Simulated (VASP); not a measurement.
GaSb, 2 atoms in the cell. The structure is cubic, space group F-43m (No. 216). Conventional cell: a = 6.132 Å, b = 6.132 Å, c = 6.132 Å, α = 90.00°, β = 90.00°, γ = 90.00°. Within 3.5 Å of Ga (site symmetry -43m) lie 4 Sb at 2.66 Å. Within 3.5 Å of Sb (site symmetry -43m) lie 4 Ga at 2.66 Å. 

* Program: VASP 6.6.1
* Task: single point
* Functional: PBE
* Potentials or basis: VASP PAW PBE potentials, release 64 (Ga_d, Sb)
* Cutoff: 500 eV
* k mesh: 6 × 6 × 6, shifted
* Occupations: fermi-dirac, width 0.02 eV
* Spin: no spin polarisation
* Dipole correction: no
* Further INCAR settings: ALGO = Normal; EDIFF = 1e-06; NBANDS = 16; ISYM = 0

Potentials or basis: VASP PAW PBE potentials, release 64 (Ga_d, Sb).

Command:

```console
$ cat potpaw_PBE.64/Ga_d/POTCAR potpaw_PBE.64/Sb/POTCAR > POTCAR
$ mpirun -np 1 vasp_std > vasp.out
```

Hardware: 1 thread of Intel(R) Xeon(R) Processor (Emerald Rapids) (shared host).

Task: How long does it take, and how much memory?

Result: Run time: 2.7 min on 1 thread of Intel(R) Xeon(R) Processor (Emerald Rapids), on a shared host, peak memory 0.49 GiB. Counts: scf iterations 12, k points 432.
